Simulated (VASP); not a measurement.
Set up this calculation in VASP 6.6.1, as the native input.

* Task: single point
* Functional: PBEsol
* Potentials or basis: VASP PAW PBE potentials, release 64 (Mg, Zn, C)
* Cutoff: 600 eV
* k mesh: 5 × 5 × 5
* Occupations: methfessel-paxton, width 0.1 eV
* Spin: no spin polarisation
* Dipole correction: no
* Further INCAR settings: ALGO = Normal; EDIFF = 1e-06; NBANDS = 19

The structure of Mg3ZnC lies in POSCAR:

```
Mg3ZnC
1.0
    4.4069310000      0.0000000000      0.0000000000
    0.0000000000      4.4069310000      0.0000000000
    0.0000000000      0.0000000000      4.4069310000
Mg Zn C
3 1 1
Direct
    0.0000000000      0.5000000000      0.5000000000
    0.5000000000      0.5000000000      0.0000000000
    0.5000000000      0.0000000000      0.5000000000
    0.0000000000      0.0000000000      0.0000000000
    0.5000000000      0.5000000000      0.5000000000
```

These files were run (other wordings do the same):

INCAR

```
SYSTEM = Mg3ZnC
PREC     = Accurate       ! precision mode
ENCUT    = 600            ! plane-wave cutoff, eV
EDIFF    = 1E-6           ! SCF threshold, eV
ISMEAR   = 1              ! smearing method
SIGMA    = 0.1            ! smearing width, eV
LREAL    = .FALSE.        ! projectors in reciprocal space
LASPH    = .TRUE.         ! aspherical terms in the spheres
NELM     = 120            ! most SCF steps
ALGO     = Normal         ! electronic algorithm
ISIF     = 2              ! what is computed and relaxed
LWAVE    = .FALSE.        ! write WAVECAR
LCHARG   = .TRUE.         ! write CHGCAR
GGA      = PS             ! functional
LELF     = .TRUE.         ! ELF
LVHAR    = .TRUE.       
NBANDS   = 19             ! bands
GGA_COMPAT= .FALSE.
```

KPOINTS

```
Automatic mesh
0
G
  5 5 5
  0 0 0
```

Potentials or basis: VASP PAW PBE potentials, release 64 (Mg, Zn, C).

The run is started by

```console
$ cat potpaw_PBE.64/Mg/POTCAR potpaw_PBE.64/Zn/POTCAR potpaw_PBE.64/C/POTCAR > POTCAR
$ mpirun -np 1 vasp_std > vasp.out
```

It gave:

```json
{"Pressure": "-2.2 GPa", "Band gap on the k mesh": "zero (bands 11 and 12 overlap by 2.97 eV)"}
```

Caveat: the PAW data sets were made with another functional, which shifts forces and pressure a little.

Run time: 29 s on 1 thread of Intel(R) Xeon(R) Processor (Emerald Rapids) (shared host), peak memory 0.21 GiB.
